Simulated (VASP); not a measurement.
Set up this calculation in VASP 6.6.1, as the native input.

```
Task                   : single point
Functional             : PBE
Dispersion             : D3(BJ)
Potentials or basis    : VASP PAW PBE potentials, release 64 (Cd, Te)
Cutoff                 : 500 eV
k mesh                 : 10 × 10 × 10
Occupations            : tetrahedron
Spin                   : no spin polarisation
Dipole correction      : no
Further INCAR settings : ALGO = Normal; EDIFF = 1e-06; NBANDS = 16
```

The structure of CdTe lies in POSCAR:

```
CdTe
1.0
    0.0000000000      3.3096311664      3.3096311664
    3.3096311664      0.0000000000      3.3096311664
    3.3096311664      3.3096311664      0.0000000000
Cd Te
1 1
Direct
    0.0000000000      0.0000000000      0.0000000000
    0.7500000000      0.7500000000      0.7500000000
```

One way to write it, as run:

INCAR

```
SYSTEM = CdTe
ALGO = Normal
EDIFF = 1E-6
ENCUT = 500
GGA = PE
GGA_COMPAT = .FALSE.
ISIF = 2
ISMEAR = -5
IVDW = 12
LASPH = .TRUE.
LCHARG = .FALSE.
LREAL = .FALSE.
LWAVE = .FALSE.
NBANDS = 16
NELM = 120
PREC = Accurate
SIGMA = 0.02
```

KPOINTS

```
k-points
0
G
  10 10 10
  0 0 0
```

Potentials or basis: VASP PAW PBE potentials, release 64 (Cd, Te).

Run with:

```console
$ cat potpaw_PBE.64/Cd/POTCAR potpaw_PBE.64/Te/POTCAR > POTCAR
$ mpirun -np 1 vasp_std > vasp.out
```

Results of the run:

- Pressure: -1.6 GPa
- Band gap on the k mesh: 0.58 eV
- Dispersion energy per atom: -0.317 eV

Caveat: semilocal functionals underestimate gaps, and a narrow one can read as zero; spin-orbit coupling is left out, which moves the levels of the heavy elements.

Wall time 33 s on 1 thread of Intel(R) Xeon(R) Processor (Emerald Rapids) (shared host), peak memory 0.24 GiB.
